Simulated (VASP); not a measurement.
# Li3Pr (Fm-3m) in VASP: further runs, part 2 of 3

VASP 6.6.1. Earlier steps stand in the parts before.

**5. Single point, PBE, collinear spin, ferromagnetic start**

This run uses another cell than the first one, of 25.39 Å³/atom.

File INCAR:

```
SYSTEM = Li3Pr
PREC = Accurate
ENCUT = 520
EDIFF = 1E-6
ISMEAR = -1
SIGMA = 0.05
LREAL = .False.
LASPH = .True.
NELM = 150
ALGO = Normal
ISIF = 2
LWAVE = .False.
LCHARG = .False.
ISPIN = 2
MAGMOM = 2 0 0 0
LORBIT = 11
LMAXMIX = 6
GGA = PE
NBANDS = 23
```

File KPOINTS:

```
Automatic mesh
0
Gamma
  6 6 6
  0 0 0
```

File POSCAR:

```
Li3Pr
1.0
    0.0000000000      3.7029804186      3.7029804186
    3.7029804186      0.0000000000      3.7029804186
    3.7029804186      3.7029804186      0.0000000000
Pr Li
1 3
Direct
    0.0000000000      0.0000000000      0.0000000000
    0.5000000000      0.5000000000      0.5000000000
    0.7500000000      0.7500000000      0.7500000000
    0.2500000000      0.2500000000      0.2500000000
```

Potentials or basis: VASP PAW PBE potentials, release 64 (Pr, Li_sv).

Launch:

```
$ cat potpaw_PBE.64/Pr/POTCAR potpaw_PBE.64/Li_sv/POTCAR > POTCAR
$ mpirun -np 1 vasp_std > vasp.out
```

OUTCAR:

```text
SYSTEM = Li3Pr
   PREC = Accurate
   ENCUT = 520
   EDIFF = 1E-6
   ISMEAR = -1
   LREAL = .False.
   LASPH = .True.
   NELM = 150
   ISIF = 2
   ISPIN = 2
   LORBIT = 11
   GGA = PE

 ion  position               nearest neighbor table
   1  0.000  0.000  0.000-
   2  0.500  0.500  0.500-
   3  0.750  0.750  0.750-
   4  0.250  0.250  0.250-

  LATTYP: Found a face centered cubic cell.
 ALAT       =     7.4059608372

  Lattice vectors:

 A1 = (   0.0000000000,   3.7029804186,   3.7029804186)
 A2 = (   3.7029804186,   0.0000000000,   3.7029804186)
 A3 = (   3.7029804186,   3.7029804186,   0.0000000000)

Analysis of symmetry for initial positions (statically):
=====================================================================
 Subroutine PRICEL returns:
 Original cell was already a primitive cell.

 Routine SETGRP: Setting up the symmetry group for a
 face centered cubic supercell.

 Subroutine GETGRP returns: Found 48 space group operations
 (whereof 48 operations were pure point group operations)
 out of a pool of 48 trial point group operations.

The static configuration has the point symmetry O_h .

Analysis of symmetry for dynamics (positions and initial velocities):
=====================================================================
 Subroutine PRICEL returns:
 Original cell was already a primitive cell.

 Routine SETGRP: Setting up the symmetry group for a
 face centered cubic supercell.

 Subroutine GETGRP returns: Found 48 space group operations
 (whereof 48 operations were pure point group operations)
 out of a pool of 48 trial point group operations.

The dynamic configuration has the point symmetry O_h .

Analysis of structural, dynamic, and magnetic symmetry:
=====================================================================
 Subroutine PRICEL returns:
 Original cell was already a primitive cell.

 Routine SETGRP: Setting up the symmetry group for a
 face centered cubic supercell.

 Subroutine GETGRP returns: Found 48 space group operations
 (whereof 48 operations were pure point group operations)
 out of a pool of 48 trial point group operations.

The overall configuration has the point symmetry O_h .

 Subroutine INISYM returns: Found 48 space group operations
 (whereof 48 operations are pure point group operations),
 and found     1 'primitive' translations

----------------------------------------------------------------------------------------

                                     Primitive cell

  volume of cell :     101.5510

  direct lattice vectors                    reciprocal lattice vectors
     0.000000000  3.702980419  3.702980419    -0.135026369  0.135026369  0.135026369
     3.702980419  0.000000000  3.702980419     0.135026369 -0.135026369  0.135026369
     3.702980419  3.702980419  0.000000000     0.135026369  0.135026369 -0.135026369

  length of vectors
     5.236805129  5.236805129  5.236805129     0.233872531  0.233872531  0.233872531

  position of ions in fractional coordinates (direct lattice)
     0.000000000  0.000000000  0.000000000
     0.500000000  0.500000000  0.500000000
     0.750000000  0.750000000  0.750000000
[... 68 lines left out ...]
   LASPH  =      T    aspherical Exc in radial PAW
   ENCUT  =  520.0 eV  38.22 Ry    6.18 a.u.   9.74  9.74  9.74*2*pi/ulx,y,z
   NELM   =    150;   NELMIN=  2; NELMDL= -5     # of ELM steps
   EDIFF  = 0.1E-05   stopping-criterion for ELM
   LREAL  =      F    real-space projection
   EDIFFG = 0.1E-04   stopping-criterion for IOM
   NSW    =      0    number of steps for IOM
   IBRION =     -1    ionic relax: 0-MD 1-quasi-New 2-CG
   NFREE  =      0    steps in history (QN), initial steepest desc. (CG)
   ISIF   =      2    stress and relaxation
   ISYM   =      2    0-nonsym 1-usesym 2-fastsym
   POTIM  = 0.5000    time-step for ionic-motion
   TEBEG  =    0.0;   TEEND  =   0.0 temperature during run
   PSTRESS=    0.0 pullay stress
   NELECT =      22.0000    total number of electrons
   NUPDOWN=      -1.0000    fix difference up-down
   EMIN   =  10.00;   EMAX   =-10.00  energy-range for DOS
   EFERMI =   0.00;   METHOD = LEGACY
   ISMEAR =    -1;   SIGMA  =   0.05  broadening in eV -4-tet -1-fermi 0-gaus
   EFERMI_NEDOS =   21; number of points for ismear=-14 and -15
   IALGO  =     38    algorithm
   IMIX   =      4    mixing-type and parameters
     AMIX     =   0.40;   BMIX     =  1.00
     AMIX_MAG =   1.60;   BMIX_MAG =  1.00
  volume/ion in A,a.u.               =      25.39       171.33
  Fermi-wavevector in a.u.,A,eV,Ry     =   0.983228  1.858032 13.153264  0.966738
  Thomas-Fermi vector in A             =   2.114370
   LORBIT       =     11    0 simple, 1 ext, 2 COOP (PROOUT), +10 PAW based schemes
   GGA     = PE    functional components
   LHFCALC =     F    Hartree Fock is set to
   AEXX    =    0.0000 exact exchange contribution
   IVDW    =     0    specifies the selected vdW correction
   LEPSILON=     F    determine dielectric tensor
   LRPA    =     F    only Hartree local field effects (RPA)
 spin polarized calculation
  energy-cutoff  :      520.00
  volume of cell :      101.55
 maximum number of plane-waves:      2764
   NGX = 19   NGY = 19   NGZ = 19

 number of electron      22.0000030 magnetization       3.8274885

 Free energy of the ion-electron system (eV)
  ---------------------------------------------------
  ext. energy  EPLUGINS =         0.00000000
  ---------------------------------------------------
  free energy    TOTEN  =       -10.48599045 eV

  energy without entropy =      -10.42036060  energy(sigma->0) =      -10.45317553

 E-fermi :   2.2384     XC(G=0):  -7.9093

 val. band max:        2.2363235532   @ k =   0.5000   0.3333   0.1667
 cond. band min:       2.2425911678   @ k =  -0.3333   0.5000   0.1667
 fundamental gap:      0.0062676146
 Fermi energy:         2.2384232651

 spin component 1

 k-point     1 :       0.0000    0.0000    0.0000
  band No.  band energies     occupation
      1     -44.0759      1.00000
      2     -44.0740      1.00000
      3     -43.7585      1.00000
      4     -33.9294      1.00000
      5     -16.0164      1.00000
      6     -16.0164      1.00000
[... 405 lines left out ...]
     22       4.2419      0.00000
     23       5.4350      0.00000
 Fermi energy:         2.2384232651

 spin component 2

 k-point     1 :       0.0000    0.0000    0.0000
  band No.  band energies     occupation
      1     -44.0170      1.00000
      2     -44.0151      1.00000
      3     -43.7472      1.00000
      4     -32.7075      1.00000
      5     -15.0177      1.00000
      6     -15.0177      1.00000
[... 405 lines left out ...]
     22       5.0143      0.00000
     23       6.0659      0.00000

------------------------ aborting loop because EDIFF is reached ----------------------------------------

  FORCE on cell =-STRESS in cart. coord.  units (eV):
  Direction    XX          YY          ZZ          XY          YZ          ZX
  --------------------------------------------------------------------------------------
  -------------------------------------------------------------------------------------
  Total        0.2028480      0.2028480      0.2028480     -0.0000000     -0.0000000      0.0000000
  in kB        3.2003465      3.2003465      3.2003465     -0.0000000     -0.0000000      0.0000000
  external PRESSURE =       3.2003465 kB  Pullay stress =       0.0000000 kB

 VOLUME and BASIS-vectors are now :
 -----------------------------------------------------------------------------
  energy-cutoff  :      520.00
  volume of cell :      101.55
      direct lattice vectors                 reciprocal lattice vectors
     0.000000000  3.702980419  3.702980419    -0.135026369  0.135026369  0.135026369
     3.702980419  0.000000000  3.702980419     0.135026369 -0.135026369  0.135026369
     3.702980419  3.702980419  0.000000000     0.135026369  0.135026369 -0.135026369

 POSITION                                       TOTAL-FORCE (eV/Angst)
 -----------------------------------------------------------------------------------
      0.00000      0.00000      0.00000         0.000000     -0.000000      0.000000
      3.70298      3.70298      3.70298         0.000000     -0.000000      0.000000
      5.55447      5.55447      5.55447        -0.000000      0.000000     -0.000000
      1.85149      1.85149      1.85149         0.000000      0.000000      0.000000
 -----------------------------------------------------------------------------------
    total drift:                               -0.000000      0.000000      0.000000

  FREE ENERGIE OF THE ION-ELECTRON SYSTEM (eV)
  ---------------------------------------------------
  free  energy   TOTEN  =       -10.4859904539 eV

  energy  without entropy=      -10.4203606036  energy(sigma->0) =      -10.45317553

 total charge

# of ion       s       p       d       f       tot
--------------------------------------------------
    1        1.980   5.330   0.438   2.279  10.027
    2        2.033   0.039   0.000   0.000   2.072
    3        2.042   0.046   0.000   0.000   2.088
    4        2.042   0.046   0.000   0.000   2.088
--------------------------------------------------
tot          8.097   5.461   0.438   2.279  16.275

 magnetization (x)

# of ion       s       p       d       f       tot
--------------------------------------------------
    1       -0.015  -0.031   0.237   2.270   2.460
    2       -0.002   0.010   0.000   0.000   0.008
    3        0.009   0.017   0.000   0.000   0.026
    4        0.009   0.017   0.000   0.000   0.026
--------------------------------------------------
tot          0.001   0.012   0.237   2.270   2.520
```

Wall time 9.2 min (1 thread of Intel Xeon Platinum 8259CL at 2.50GHz (Skylake/Cascade Lake), shared host); peak memory 0.31 GiB.

What came out:

```yaml
Free_energy: -10.4860 eV
Net_moment: 3.83 μB per cell
Site_moments: Pr +2.46; Li +0.01, +0.03 (each value once) μB
Valence_electrons_inside_the_program's_atomic_spheres: Pr 10.03; Li 2.07, 2.09 (each value once)
```

Levels at points of the mesh, in eV from the Fermi level:
Spin up:
| k point | band 9 | band 10 | band 11 | band 12 | band 13 | band 14 | band 15 | band 16 | band 17 | band 18 |
| --- | --- | --- | --- | --- | --- | --- | --- | --- | --- | --- |
| (0.00, 0.00, 0.00) | -0.21 | -0.21 | -0.21 | -0.07 | -0.07 | -0.07 | 0.52 | 0.52 | 0.52 | 0.82 |
| (0.50, 0.00, 0.00) | -1.35 | -0.23 | -0.23 | -0.15 | -0.15 | -0.06 | 0.56 | 0.62 | 0.62 | 0.88 |
| (0.50, 0.50, 0.00) | -0.74 | -0.50 | -0.25 | -0.25 | -0.12 | 0.61 | 0.61 | 0.65 | 0.86 | 0.86 |
Spin down:
| k point | band 6 | band 7 | band 8 | band 9 | band 10 | band 11 | band 12 | band 13 |
| --- | --- | --- | --- | --- | --- | --- | --- | --- |
| (0.00, 0.00, 0.00) | -17.26 | -17.26 | -3.13 | 0.51 | 0.51 | 0.51 | 1.56 | 1.56 |
| (0.50, 0.00, 0.00) | -17.26 | -17.26 | -1.66 | -0.86 | 0.35 | 0.35 | 1.62 | 1.72 |
| (0.50, 0.50, 0.00) | -17.27 | -17.27 | -1.43 | -0.18 | 0.22 | 1.02 | 1.02 | 1.74 |

Caveat: the cutoff is under 1.25 times the usual one of these potentials, so pressure, stress and relaxed cells hold a basis-set (Pulay) error; the magnetic or orbital state may not be the lowest; spin-orbit coupling is left out, which moves the levels of the heavy elements; semilocal functionals describe open f shells poorly, which spoils levels, moments and volumes. The state reached can hang on the start; a lower one may exist.

**6. Single point, PBE, collinear spin, ferromagnetic start**

This run uses another cell than the first one, of 25.89 Å³/atom.

File INCAR:

```
SYSTEM = Li3Pr
PREC = Accurate ; ENCUT = 520
EDIFF = 1E-6 ; ISMEAR = -1
SIGMA = 0.05 ; LREAL = .FALSE.
LASPH = .TRUE. ; NELM = 150
ALGO = Normal ; ISIF = 2
LWAVE = .FALSE. ; LCHARG = .FALSE.
ISPIN = 2 ; MAGMOM = 2 0 0 0
LORBIT = 11 ; LMAXMIX = 6
GGA = PE ; NBANDS = 23
```

File KPOINTS:

```
Automatic mesh
0
G
  6 6 6
  0 0 0
```

File POSCAR:

```
Li3Pr
1.0
    0.0000000000      3.7270264198      3.7270264198
    3.7270264198      0.0000000000      3.7270264198
    3.7270264198      3.7270264198      0.0000000000
Pr Li
1 3
Direct
    0.0000000000      0.0000000000      0.0000000000
    0.5000000000      0.5000000000      0.5000000000
    0.7500000000      0.7500000000      0.7500000000
    0.2500000000      0.2500000000      0.2500000000
```

Potentials or basis: VASP PAW PBE potentials, release 64 (Pr, Li_sv).

Launch:

```
$ cat potpaw_PBE.64/Pr/POTCAR potpaw_PBE.64/Li_sv/POTCAR > POTCAR
$ mpirun -np 1 vasp_std > vasp.out
```

Wall time 4.7 min (1 thread of Intel Xeon Platinum 8259CL at 2.50GHz (Skylake/Cascade Lake), shared host); peak memory 0.31 GiB.

Results (log left out):

```
Free energy                                           : -10.4896 eV
Net moment                                            : 3.74 μB per cell
Site moments                                          : Pr +2.45; Li +0.01, +0.02 (each value once) μB
Valence electrons inside the program's atomic spheres : Pr 10.03; Li 2.07, 2.09 (each value once)
```

Levels at points of the mesh, in eV from the Fermi level:
Spin up:
```csv
k point,band 10,band 11,band 12,band 13,band 14,band 15,band 16,band 17
"(0.00, 0.00, 0.00)",-0.18,-0.18,-0.06,-0.06,-0.06,0.53,0.53,0.53
"(0.50, 0.00, 0.00)",-0.20,-0.20,-0.14,-0.14,-0.06,0.56,0.63,0.63
"(0.50, 0.50, 0.00)",-0.47,-0.24,-0.24,-0.12,0.61,0.61,0.65,0.85
```
Spin down:
```
           k point  band 6  band 7  band 8  band 9  band 10  band 11  band 12  band 13
(0.00, 0.00, 0.00)  -17.28  -17.28   -3.12    0.51     0.51     0.51     1.57     1.57
(0.50, 0.00, 0.00)  -17.28  -17.28   -1.66   -0.88     0.35     0.35     1.63     1.72
(0.50, 0.50, 0.00)  -17.29  -17.29   -1.42   -0.22     0.21     1.00     1.00     1.74
```

Caveat: the cutoff is under 1.25 times the usual one of these potentials, so pressure, stress and relaxed cells hold a basis-set (Pulay) error; the magnetic or orbital state may not be the lowest; spin-orbit coupling is left out, which moves the levels of the heavy elements; semilocal functionals describe open f shells poorly, which spoils levels, moments and volumes. The state reached can hang on the start; a lower one may exist.

[end of part 2 of 3]
